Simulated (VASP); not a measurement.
Al14GaO24 (a cell with a defect), 39 atoms in the cell. The cell holds a defect, 39 atoms: a = 5.181 Å, b = 10.361 Å, c = 10.361 Å, α = 55.29°, β = 55.29°, γ = 55.29°. 

| Quantity | Value |
| --- | --- |
| Program | VASP 6.6.1 |
| Task | single point |
| Functional | PBE |
| Potentials or basis | VASP PAW PBE potentials, release 64 (Ga_d, Al, O) |
| Cutoff | 520 eV |
| k mesh | 1 × 1 × 1, shifted |
| Occupations | fermi-dirac, width 0.01 eV |
| Spin | no spin polarisation |
| Dipole correction | no |
| Charge | -3 |
| Further INCAR settings | LREAL = Auto; ALGO = Normal; EDIFF = 1e-06; NBANDS = 124; NELECT = 202.0 |

Potentials or basis: VASP PAW PBE potentials, release 64 (Ga_d, Al, O).

The run is started by

```sh
$ cat potpaw_PBE.64/Ga_d/POTCAR potpaw_PBE.64/Al/POTCAR potpaw_PBE.64/O/POTCAR > POTCAR
$ mpirun -np 1 vasp_std > vasp.out
```

Hardware: 1 thread of Intel Xeon 8481C, with other jobs on the host.

Problem. Estimate the wall time of this run.

Solution. Run time: 3.9 min on 1 thread of Intel Xeon 8481C (shared host), peak memory 0.55 GiB. Counts: scf iterations 17, k points 1.
